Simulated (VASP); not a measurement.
# CdO3 (R-3m) in VASP: single point with PBE

Aim: the single point of CdO3 with PBE.

Everything below comes from runs of VASP 6.6.1. Logs are shortened: lines on timing, memory, paths and dates and some standing lists are left out, and cuts for length are marked.

### 1 The cell of the first run

It takes space group R-3m (No. 166, trigonal). The conventional cell has a = 3.404 Å, b = 3.404 Å, c = 13.117 Å, α = 90.00°, β = 90.00°, γ = 120.00°. Within 3.0 Å of Cd (site symmetry -3m) lie 12 O at 2.25 to 2.94 Å. O (site symmetry 3m) has 9 O at 2.24 to 2.95 Å and 3 Cd at 2.25 Å within 3.0 Å. Within 3.0 Å of O (site symmetry -3m) lie 6 O at 2.24 Å and 6 Cd at 2.94 Å.

The cell was generated, and may not be a known phase.

### 2 Single point, PBE

INCAR

```
SYSTEM = CdO3
PREC = Accurate
ENCUT = 600
EDIFF = 1E-6
ISMEAR = 0
SIGMA = 0.2
LREAL = .False.
LASPH = .True.
NELM = 120
ALGO = Normal
ISIF = 2
LWAVE = .False.
LCHARG = .False.
GGA = PE
NBANDS = 23
GGA_COMPAT = .False.
```

KPOINTS

```
Automatic mesh
0
Gamma
  8 8 8
  0 0 0
```

POSCAR

```
CdO3
1.0
    1.7020591271      0.9826842952      4.3722881569
   -1.7020591271      0.9826842952      4.3722881569
    0.0000000000     -1.9653685904      4.3722881569
Cd O
1 3
Direct
    0.0000000000      0.0000000000      0.0000000000
    0.2493430829      0.2493430829      0.2493430829
    0.5000000000      0.5000000000      0.5000000000
    0.7506569171      0.7506569171      0.7506569171
```

Potentials or basis: VASP PAW PBE potentials, release 64 (Cd, O).

Started as:

```sh
$ cat potpaw_PBE.64/Cd/POTCAR potpaw_PBE.64/O/POTCAR > POTCAR
$ mpirun -np 1 vasp_std > vasp.out
```

OUTCAR:

```text
SYSTEM = CdO3
   PREC = Accurate
   ENCUT = 600
   EDIFF = 1E-6
   ISMEAR = 0
   LREAL = .False.
   LASPH = .True.
   NELM = 120
   ISIF = 2
   GGA = PE

 ion  position               nearest neighbor table
   1  0.000  0.000  0.000-   4 2.25   2 2.25   4 2.25   4 2.25   2 2.25   2 2.25
   2  0.249  0.249  0.249-   1 2.25   1 2.25   1 2.25
   3  0.500  0.500  0.500-
   4  0.751  0.751  0.751-   1 2.25   1 2.25   1 2.25

  LATTYP: Found a trigonal (rhomboedric) cell.
 ALAT       =     4.7937018496
 COS(alpha) =     0.7478626157

  Lattice vectors:

 A1 = (   1.7020591271,   0.9826842952,   4.3722881569)
 A2 = (  -1.7020591271,   0.9826842952,   4.3722881569)
 A3 = (   0.0000000000,  -1.9653685904,   4.3722881569)

Analysis of symmetry for initial positions (statically):
=====================================================================
 Subroutine PRICEL returns:
 Original cell was already a primitive cell.

 Routine SETGRP: Setting up the symmetry group for a
 trigonal (rhombohedral) supercell.

 Subroutine GETGRP returns: Found 12 space group operations
 (whereof 12 operations were pure point group operations)
 out of a pool of 12 trial point group operations.

The static configuration has the point symmetry D_3d.

Analysis of symmetry for dynamics (positions and initial velocities):
=====================================================================
 Subroutine PRICEL returns:
 Original cell was already a primitive cell.

 Routine SETGRP: Setting up the symmetry group for a
 trigonal (rhombohedral) supercell.

 Subroutine GETGRP returns: Found 12 space group operations
 (whereof 12 operations were pure point group operations)
 out of a pool of 12 trial point group operations.

The dynamic configuration has the point symmetry D_3d.

 Subroutine INISYM returns: Found 12 space group operations
 (whereof 12 operations are pure point group operations),
 and found     1 'primitive' translations

----------------------------------------------------------------------------------------

                                     Primitive cell

  volume of cell :      43.8782

  direct lattice vectors                    reciprocal lattice vectors
[... 88 lines left out ...]
   LASPH  =      T    aspherical Exc in radial PAW
   ENCUT  =  600.0 eV  44.10 Ry    6.64 a.u.   9.57  9.57  9.57*2*pi/ulx,y,z
   NELM   =    120;   NELMIN=  2; NELMDL= -5     # of ELM steps
   EDIFF  = 0.1E-05   stopping-criterion for ELM
   LREAL  =      F    real-space projection
   EDIFFG = 0.1E-04   stopping-criterion for IOM
   NSW    =      0    number of steps for IOM
   IBRION =     -1    ionic relax: 0-MD 1-quasi-New 2-CG
   NFREE  =      0    steps in history (QN), initial steepest desc. (CG)
   ISIF   =      2    stress and relaxation
   ISYM   =      2    0-nonsym 1-usesym 2-fastsym
   POTIM  = 0.5000    time-step for ionic-motion
   TEBEG  =    0.0;   TEEND  =   0.0 temperature during run
   PSTRESS=    0.0 pullay stress
   NELECT =      30.0000    total number of electrons
   NUPDOWN=      -1.0000    fix difference up-down
   EMIN   =  10.00;   EMAX   =-10.00  energy-range for DOS
   EFERMI =   0.00;   METHOD = LEGACY
   ISMEAR =     0;   SIGMA  =   0.20  broadening in eV -4-tet -1-fermi 0-gaus
   EFERMI_NEDOS =   21; number of points for ismear=-14 and -15
   IALGO  =     38    algorithm
   IMIX   =      4    mixing-type and parameters
     AMIX     =   0.40;   BMIX     =  1.00
     AMIX_MAG =   1.60;   BMIX_MAG =  1.00
  volume/ion in A,a.u.               =      10.97        74.03
  Fermi-wavevector in a.u.,A,eV,Ry     =   1.442223  2.725406 28.300208  2.080007
  Thomas-Fermi vector in A             =   2.560767
   LORBIT       =      0    0 simple, 1 ext, 2 COOP (PROOUT), +10 PAW based schemes
   GGA     = PE    functional components
   LHFCALC =     F    Hartree Fock is set to
   AEXX    =    0.0000 exact exchange contribution
   IVDW    =     0    specifies the selected vdW correction
   LEPSILON=     F    determine dielectric tensor
   LRPA    =     F    only Hartree local field effects (RPA)
 non-spin polarized calculation
 Gauss-broadening in eV      SIGMA  =   0.20
  energy-cutoff  :      600.00
  volume of cell :       43.88
 maximum number of plane-waves:      1487
 NGX is ok and might be reduce to    40
   NGX = 19   NGY = 19   NGZ = 19

 number of electron      30.0000002 magnetization

 Free energy of the ion-electron system (eV)
  ---------------------------------------------------
  ext. energy  EPLUGINS =         0.00000000
  ---------------------------------------------------
  free energy    TOTEN  =       -13.05928257 eV

  energy without entropy =      -12.98171040  energy(sigma->0) =      -13.02049649

 E-fermi :   1.4696     XC(G=0): -11.4969

 val. band max:        1.4634437134   @ k =  -0.2500   0.2500   0.0000
 cond. band min:       1.4852397942   @ k =   0.5000   0.3750   0.1250
 fundamental gap:      0.0217960808
 Fermi energy:         1.4696176957

 k-point     1 :       0.0000    0.0000    0.0000
  band No.  band energies     occupation
      1     -17.5589      2.00000
      2     -15.2136      2.00000
      3     -13.9955      2.00000
      4      -6.1522      2.00000
      5      -6.1522      2.00000
      6      -5.8089      2.00000
[... 613 lines left out ...]
     22      16.5783      0.00000
     23      18.2377      0.00000

 [... further k-points ...]

------------------------ aborting loop because EDIFF is reached ----------------------------------------

  FORCE on cell =-STRESS in cart. coord.  units (eV):
  Direction    XX          YY          ZZ          XY          YZ          ZX
  --------------------------------------------------------------------------------------
  -------------------------------------------------------------------------------------
  Total        0.5015477      0.5015477      0.1081841      0.0000000      0.0000000      0.0000000
  in kB       18.3136162     18.3136162      3.9502559      0.0000000      0.0000000      0.0000000
  external PRESSURE =      13.5258294 kB  Pullay stress =       0.0000000 kB

 VOLUME and BASIS-vectors are now :
 -----------------------------------------------------------------------------
  energy-cutoff  :      600.00
  volume of cell :       43.88
      direct lattice vectors                 reciprocal lattice vectors
     1.702059127  0.982684295  4.372288157     0.293761828  0.169603470  0.076237732
    -1.702059127  0.982684295  4.372288157    -0.293761828  0.169603470  0.076237732
     0.000000000 -1.965368590  4.372288157     0.000000000 -0.339206941  0.076237732

 POSITION                                       TOTAL-FORCE (eV/Angst)
 -----------------------------------------------------------------------------------
      0.00000      0.00000      0.00000         0.000000     -0.000000     -0.000000
      0.00000      0.00000      3.27060         0.000000      0.000000     -0.116574
      0.00000      0.00000      6.55843        -0.000000      0.000000     -0.000000
      0.00000      0.00000      9.84627         0.000000     -0.000000      0.116574
 -----------------------------------------------------------------------------------
    total drift:                                0.000000      0.000000     -0.000000

  FREE ENERGIE OF THE ION-ELECTRON SYSTEM (eV)
  ---------------------------------------------------
  free  energy   TOTEN  =       -13.0592825702 eV

  energy  without entropy=      -12.9817104016  energy(sigma->0) =      -13.02049649
```

It took 2.1 min on 1 thread of Intel Xeon (Emerald Rapids), shared host; peak memory 0.28 GiB.

What came out:

```yaml
Free_energy: -13.0593 eV
Pressure: 1.4 GPa
Largest_force: 0.117 eV/Å
Band_gap_on_the_k_mesh: zero (bands 15 and 16 overlap by 0.58 eV)
```

Forces in eV/Å, atoms in the order of the input:
```
Cd   0.000  0.000  0.000
O    0.000  0.000 -0.117
O    0.000  0.000  0.000
O    0.000  0.000  0.117
```

Stress tensor (GPa, compression positive):
```
1.83 0.00 0.00
0.00 1.83 0.00
0.00 0.00 0.40
```

Levels at points of the mesh, in eV from the Fermi level:
| k point | band 12 | band 13 | band 14 | band 15 | band 16 | band 17 | band 18 | band 19 |
| --- | --- | --- | --- | --- | --- | --- | --- | --- |
| (0.00, 0.00, 0.00) | -2.27 | -0.79 | -0.79 | -0.47 | -0.33 | -0.33 | 4.04 | 9.60 |
| (0.50, 0.00, 0.00) | -2.80 | -2.48 | -2.10 | -0.63 | 0.89 | 0.93 | 7.04 | 9.27 |
| (0.50, 0.50, 0.00) | -2.85 | -0.50 | -0.48 | -0.44 | 0.06 | 0.40 | 6.92 | 9.39 |
| (0.50, 0.50, 0.50) | -1.96 | -1.96 | -1.74 | -1.63 | 0.48 | 0.48 | 5.88 | 8.75 |

Caveat: semilocal functionals underestimate gaps, and a narrow one can read as zero.

The gap in the log of VASP goes by the Fermi energy; the results here count the filled bands.